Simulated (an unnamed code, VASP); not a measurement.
**Mg2Si in VASP and in the unnamed code**

The input INCAR:

```
  PREC = Accurate
  ENCUT = 600
  EDIFF = 1E-6
  ISMEAR = 1
  SIGMA = 0.001
  LREAL = False
  LASPH = True
  NELM = 120
  ALGO = Normal
  ISIF = 2
  LWAVE = False
  LCHARG = False
  GGA = PE
  NBANDS = 11
  GGA_COMPAT = False
```

KPOINTS

```
regular mesh
0
Gamma
  6 6 6
```

Contents of POSCAR:

```
Mg2Si
1.0
    0.0000000000      3.1689705500      3.1689705500
    3.1689705500      0.0000000000      3.1689705500
    3.1689705500      3.1689705500      0.0000000000
Mg Si
2 1
Direct
    0.2500000000      0.2500000000      0.2500000000
    0.7500000000      0.7500000000      0.7500000000
    0.0000000000      0.0000000000      0.0000000000
```

Input for the unnamed code:

```yaml
crystal:
  lattice:
    - [0.0, 3.16897055, 3.16897055]
    - [3.16897055, 0.0, 3.16897055]
    - [3.16897055, 3.16897055, 0.0]
  atoms:
    - { symbol: Mg, position: [0.25, 0.25, 0.25] }
    - { symbol: Mg, position: [0.75, 0.75, 0.75] }
    - { symbol: Si, position: [0.0, 0.0, 0.0] }
kpoints:
  mp_grid: { grid: [6, 6, 6] }
hamiltonian:
  xc: pbe
scf:
  occupations: { method: methfessel_paxton, width: 0.001 }
  n_extra_bands: 4
output:
  forces: true
  stress: true
  eigenvalues: true
```

Alike in both runs: task single point; functional PBE; k mesh 6 × 6 × 6; occupations methfessel-paxton of order 1, width 0.001 eV; no spin polarisation.

```csv
,VASP,unnamed code
version,VASP 6.6.1,unnamed code
potentials or method,"VASP PAW PBE potentials, release 64 (Mg, Si)",plane waves
plane-wave cutoff (eV),600,420
valence electrons in the cell,8,24
```

The unnamed code gave:

* gap on the k mesh at the Fermi level (eV): 0.20
* pressure (GPa): 0.7

Problem. Estimate VASP's values.

Solution. gap on the k mesh at the Fermi level (eV): 0.19; pressure (GPa): 0.6.

VASP's potentials hold 8 valence electrons a cell and the unnamed code's 24, so a difference there can come from the potentials and not from the codes.

Time and hardware:

|  | VASP | unnamed code |
| --- | --- | --- |
| wall time | not given | 0.38 s |
| run on | 1 core | 4 threads |
| processor | Intel Xeon 8259CL | Arm Neoverse V2 |
| launch command | `mpirun -np 1 vasp_std > vasp.out` | `dft run input.yaml --threads 4 --pin off --max-ram 5529MiB --backend cpu --events-out ev --progress --plain --runs-dir out` |

Each time is that of a single run on a shared host, so it is rough. A time includes anything else that the run computed. The unnamed code was a development build. These times show the scale of the cost.
